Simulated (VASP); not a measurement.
Write the native input for VASP 6.6.1 that does the following.

```
Task                   : electric field gradients
Functional             : PBE
Potentials or basis    : VASP PAW PBE potentials, release 64 (Ir, Bi_d)
Cutoff                 : 520 eV
k mesh                 : 11 × 11 × 11
Occupations            : fermi-dirac, width 0.03 eV
Spin                   : no spin polarisation
Dipole correction      : no
Further INCAR settings : ALGO = Normal; EDIFF = 1e-08; NBANDS = 19
```

The structure of BiIr (zincblende type) lies in POSCAR:

```
BiIr
1.0
    0.0000000000      3.0671228048      3.0671228048
    3.0671228048      0.0000000000      3.0671228048
    3.0671228048      3.0671228048      0.0000000000
Ir Bi
1 1
Direct
    0.0000000000      0.0000000000      0.0000000000
    0.2500000000      0.2500000000      0.2500000000
```

One way to write it, as run:

INCAR

```
  PREC = Accurate
  ENCUT = 520
  EDIFF = 1E-8
  ISMEAR = -1
  SIGMA = 0.03
  LREAL = False
  LASPH = True
  NELM = 80
  ALGO = Normal
  ISIF = 2
  LWAVE = False
  LCHARG = False
  GGA = PE
  LEFG = True
  NBANDS = 19
```

KPOINTS

```
regular mesh
0
Gamma
  11 11 11
```

Potentials or basis: VASP PAW PBE potentials, release 64 (Ir, Bi_d).

The run is started by

```bash
$ cat potpaw_PBE.64/Ir/POTCAR potpaw_PBE.64/Bi_d/POTCAR > POTCAR
$ mpirun -np 1 vasp_std > vasp.out
```

Results of the run:

* Pressure: 0.1 GPa
* Band gap on the k mesh: zero (bands 12 and 13 overlap by 2.86 eV)
* Largest electric field gradient by atom: under 0.05 V/Å² on every atom

Caveat: spin-orbit coupling is left out, which moves the levels of the heavy elements.

It took 22 s on 1 thread of Intel(R) Xeon(R) 6975P-C (Granite Rapids), on a shared host, peak memory 0.21 GiB.
